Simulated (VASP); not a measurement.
# TiO2 in VASP: settings compared, part 2 of 2

VASP 6.6.1. The steps go on from the part before.

## 4. Single point, r2SCAN

Contents of POSCAR:

```
TiO2
1.0
    2.9725861984      0.0000000000      0.0000000000
   -1.4862930992      2.5743351627      0.0000000000
    0.0000000000      0.0000000000     28.9589108368
Ti O
1 2
Direct
    0.0000000000      0.0000000000      0.3107851691
    0.3333333333      0.6666666667      0.3437672042
    0.6666666667      0.3333333333      0.2778031339
```

Contents of INCAR.step1:

```
SYSTEM = TiO2
PREC = Accurate
ENCUT = 520
ISMEAR = 0
SIGMA = 0.01
LREAL = .FALSE.
LASPH = .TRUE.
NELM = 80
LDIPOL = .TRUE.
IDIPOL = 3
DIPOL = 0.5 0.5 0.311
NBANDS = 19
GGA = PE
ALGO = Normal
EDIFF = 1E-4
LWAVE = .TRUE.
LCHARG = .FALSE.
```

Contents of INCAR.step2:

```
SYSTEM = TiO2
PREC = Accurate
ENCUT = 520
EDIFF = 1E-6
ISMEAR = 0
SIGMA = 0.01
LREAL = .FALSE.
LASPH = .TRUE.
NELM = 80
ALGO = Normal
ISIF = 2
LWAVE = .FALSE.
LCHARG = .TRUE.
LDIPOL = .TRUE.
IDIPOL = 3
DIPOL = 0.5 0.5 0.311
METAGGA = R2SCAN
LMIXTAU = .TRUE.
LELF = .TRUE.
LVHAR = .TRUE.
LVACPOTAV = .TRUE.
NBANDS = 19
ISTART = 1
```

Contents of KPOINTS:

```
regular mesh
0
G
  9 9 1
  0 0 0
```

Potentials or basis: VASP PAW PBE potentials, release 64 (Ti_sv, O).

On the command line:

```bash
$ cat potpaw_PBE.64/Ti_sv/POTCAR potpaw_PBE.64/O/POTCAR > POTCAR
$ cp INCAR.step1 INCAR
$ mpirun -np 1 vasp_std > vasp.out
$ cp INCAR.step2 INCAR
$ mpirun -np 1 vasp_std > vasp.out
```

OUTCAR:

```text
SYSTEM = TiO2
   PREC = Accurate
   ENCUT = 520
   EDIFF = 1E-6
   ISMEAR = 0
   LREAL = .FALSE.
   LASPH = .TRUE.
   NELM = 80
   ISIF = 2
   METAGGA = R2SCAN
   ISTART = 1

 ion  position               nearest neighbor table
   1  0.000  0.000  0.311-   2 1.96   2 1.96   2 1.96   3 1.96   3 1.96   3 1.96
   2  0.333  0.667  0.344-   1 1.96   1 1.96   1 1.96
   3  0.667  0.333  0.278-   1 1.96   1 1.96   1 1.96

  LATTYP: Found a hexagonal cell.
 ALAT       =     2.9725861984
 C/A-ratio  =     9.7419919572

  Lattice vectors:

 A1 = (   2.9725861984,   0.0000000000,   0.0000000000)
 A2 = (  -1.4862930992,   2.5743351627,   0.0000000000)
 A3 = (   0.0000000000,   0.0000000000,  28.9589108368)

Analysis of symmetry for initial positions (statically):
=====================================================================
 Subroutine PRICEL returns:
 Original cell was already a primitive cell.

[... 161 lines left out ...]
  free energy    TOTEN  =       -34.38070530 eV

  energy without entropy =      -34.38070530  energy(sigma->0) =      -34.38070530

 E-fermi :  -6.8830     XC(G=0):  -1.9441

 val. band max:       -6.9769982083   @ k =   0.2222   0.1111   0.0000
 cond. band min:      -3.7700465340   @ k =   0.0000   0.0000   0.0000
 fundamental gap:      3.2069516743
 Fermi energy:        -6.8829991062

 k-point     1 :       0.0000    0.0000    0.0000
  band No.  band energies     occupation
      1     -65.4212      2.00000
      2     -40.6408      2.00000
      3     -40.3552      2.00000
      4     -40.3552      2.00000
      5     -25.4347      2.00000
      6     -23.6087      2.00000
[... 241 lines left out ...]
      6     -24.1104      2.00000
[... 11 lines left out ...]
     18       7.7876      0.00000
     19       8.1963      0.00000

------------------------ aborting loop because EDIFF is reached ----------------------------------------

  FORCE on cell =-STRESS in cart. coord.  units (eV):
  Direction    XX          YY          ZZ          XY          YZ          ZX
  --------------------------------------------------------------------------------------
  -------------------------------------------------------------------------------------
  Total        0.3722304      0.3722304      0.1211018     -0.0000000      0.0000000      0.0000000
  in kB        2.6911669      2.6911669      0.8755468     -0.0000000      0.0000000      0.0000000
  external PRESSURE =       2.0859602 kB  Pullay stress =       0.0000000 kB

 VOLUME and BASIS-vectors are now :
 -----------------------------------------------------------------------------
  energy-cutoff  :      520.00
  volume of cell :      221.61
      direct lattice vectors                 reciprocal lattice vectors
     2.972586198  0.000000000  0.000000000     0.336407402  0.194224904  0.000000000
    -1.486293099  2.574335163  0.000000000     0.000000000  0.388449808  0.000000000
     0.000000000  0.000000000 28.958910837     0.000000000  0.000000000  0.034531685

 POSITION                                       TOTAL-FORCE (eV/Angst)
 -----------------------------------------------------------------------------------
      0.00000      0.00000      9.00000        -0.000000      0.000000      0.000000
     -0.00000      1.71622      9.95512        -0.000000     -0.000000      0.094610
      1.48629      0.85811      8.04488         0.000000      0.000000     -0.094610
 -----------------------------------------------------------------------------------
    total drift:                               -0.000000     -0.000000     -0.000020

  FREE ENERGIE OF THE ION-ELECTRON SYSTEM (eV)
  ---------------------------------------------------
  free  energy   TOTEN  =       -34.3807053026 eV

  energy  without entropy=      -34.3807053026  energy(sigma->0) =      -34.38070530

 vacuum level on the upper side and lower side of the slab         1.761         1.761
```

OUTCAR.step1:

```text
SYSTEM = TiO2
   PREC = Accurate
   ENCUT = 520
   ISMEAR = 0
   LREAL = .FALSE.
   LASPH = .TRUE.
   NELM = 80
   GGA = PE
[... 482 lines left out ...]
     -0.00000      1.71622      9.95512        -0.000000      0.000000      0.388069
      1.48629      0.85811      8.04488         0.000000     -0.000000     -0.388069
 -----------------------------------------------------------------------------------
    total drift:                               -0.000000     -0.000000     -0.001113

  FREE ENERGIE OF THE ION-ELECTRON SYSTEM (eV)
  ---------------------------------------------------
  free  energy   TOTEN  =       -26.4837965374 eV

  energy  without entropy=      -26.4837965374  energy(sigma->0) =      -26.48379654

 vacuum level on the upper side and lower side of the slab         1.321         1.367
```

It took 5 min on 1 thread of Intel Xeon Platinum 8259CL at 2.50GHz (Skylake/Cascade Lake), shared host; peak memory 0.41 GiB.

Results:

| Item | Value |
| --- | --- |
| Free energy | -34.3807 eV |
| Largest force | 0.095 eV/Å |
| Band gap on the k mesh | 3.21 eV (least direct gap 3.38 eV) |

Forces on the atoms (eV/Å):
```
Ti   0.000  0.000  0.000
O    0.000  0.000  0.095
O    0.000  0.000 -0.095
```

Levels at points of the mesh, in eV from the valence-band top:
```
           k point  band 8  band 9  band 10  band 11  band 12  band 13  band 14  band 15  band 16  band 17
(0.00, 0.00, 0.00)   -3.80   -3.71    -0.64    -0.17    -0.17     3.21     3.21     5.01     7.50     7.50
```

Caveat: the PAW data sets were made with another functional, which shifts forces and pressure a little.

## 5. Single point, HSE06

POSCAR is that of step 4.

Contents of INCAR.step1:

```
SYSTEM = TiO2
PREC     = Accurate       ! precision mode
ENCUT    = 520            ! plane-wave cutoff, eV
EDIFF    = 1E-5           ! SCF threshold, eV
ISMEAR   = 0              ! smearing method
SIGMA    = 0.01           ! smearing width, eV
LREAL    = .False.        ! projectors in reciprocal space
LASPH    = .True.         ! aspherical terms in the spheres
NELM     = 100            ! most SCF steps
ALGO     = Normal         ! electronic algorithm
ISIF     = 2              ! what is computed and relaxed
LWAVE    = .True.         ! write WAVECAR
LCHARG   = .False.        ! write CHGCAR
LDIPOL   = .True.       
IDIPOL   = 3            
DIPOL    = 0.5 0.5 0.311
NBANDS   = 19             ! bands
GGA      = PE             ! functional
```

Contents of INCAR.step2:

```
SYSTEM = TiO2
PREC     = Accurate       ! precision mode
ENCUT    = 520            ! plane-wave cutoff, eV
EDIFF    = 1E-6           ! SCF threshold, eV
ISMEAR   = 0              ! smearing method
SIGMA    = 0.01           ! smearing width, eV
LREAL    = .False.        ! projectors in reciprocal space
LASPH    = .True.         ! aspherical terms in the spheres
NELM     = 100            ! most SCF steps
ALGO     = Normal         ! electronic algorithm
ISIF     = 2              ! what is computed and relaxed
LWAVE    = .False.        ! write WAVECAR
LCHARG   = .False.        ! write CHGCAR
LDIPOL   = .True.       
IDIPOL   = 3            
DIPOL    = 0.5 0.5 0.311
GGA      = PE             ! functional
LHFCALC  = .True.         ! exact exchange
HFSCREEN = 0.2079         ! screening, 1/A
PRECFOCK = Normal       
NBANDS   = 19             ! bands
ISTART   = 1
```

Contents of KPOINTS:

```
Automatic mesh
0
Gamma
  6 6 1
  0 0 0
```

On the command line:

```bash
$ cat potpaw_PBE.64/Ti_sv/POTCAR potpaw_PBE.64/O/POTCAR > POTCAR
$ cp INCAR.step1 INCAR
$ mpirun -np 1 vasp_std > vasp.out
$ cp INCAR.step2 INCAR
$ mpirun -np 1 vasp_std > vasp.out
```

It took 34 min on 1 thread of Intel Xeon Platinum 8259CL at 2.50GHz (Skylake/Cascade Lake), shared host; peak memory 0.48 GiB.

Results (log left out):

* Free energy: -32.7226 eV
* Largest force: 0.213 eV/Å
* Band gap on the k mesh: 4.34 eV (least direct gap 4.53 eV)

Forces on the atoms (eV/Å):
```
Ti   0.000  0.000  0.000
O    0.000  0.000 -0.213
O    0.000  0.000  0.213
```

Levels at points of the mesh, in eV from the valence-band top:
```csv
k point,band 8,band 9,band 10,band 11,band 12,band 13,band 14,band 15,band 16,band 17
"(0.00, 0.00, 0.00)",-4.09,-4.04,-0.69,-0.19,-0.19,4.34,4.34,6.31,8.75,8.75
"(0.50, 0.00, 0.00)",-3.13,-2.89,-1.84,-1.39,-0.70,4.60,5.55,5.61,8.15,8.64
```

Caveat: the PAW data sets were made with another functional, which shifts forces and pressure a little.

## 6. Overview

| level | k mesh | grid for exact exchange (PRECFOCK) | share of exact exchange | screening parameter | gap on the mesh (eV) | largest force (eV/Å) |
| --- | --- | --- | --- | --- | --- | --- |
| PBE | 9 × 9 × 1 | - | - | - | 2.78 | 0.40 |
| r2SCAN | 9 × 9 × 1 | - | - | - | 3.21 | 0.09 |
| HSE06 | 6 × 6 × 1 | Normal | 0.25 | 0.2079 1/Å | 4.34 | 0.21 |

Alike in all rows: task single point; potentials or basis VASP PAW PBE potentials, release 64 (Ti_sv, O); no spin polarisation; cell as given; cutoff (eV) 520; smearing gaussian 0.01 eV.

On the cell as given the gap runs from 2.78 eV (PBE) to 4.34 eV (HSE06); the meshes differ, which moves gaps too.

Caveats: the PAW data sets were made with another functional, which shifts forces and pressure a little (at least some runs).

Absolute energies hang on the potentials; compare differences alone.
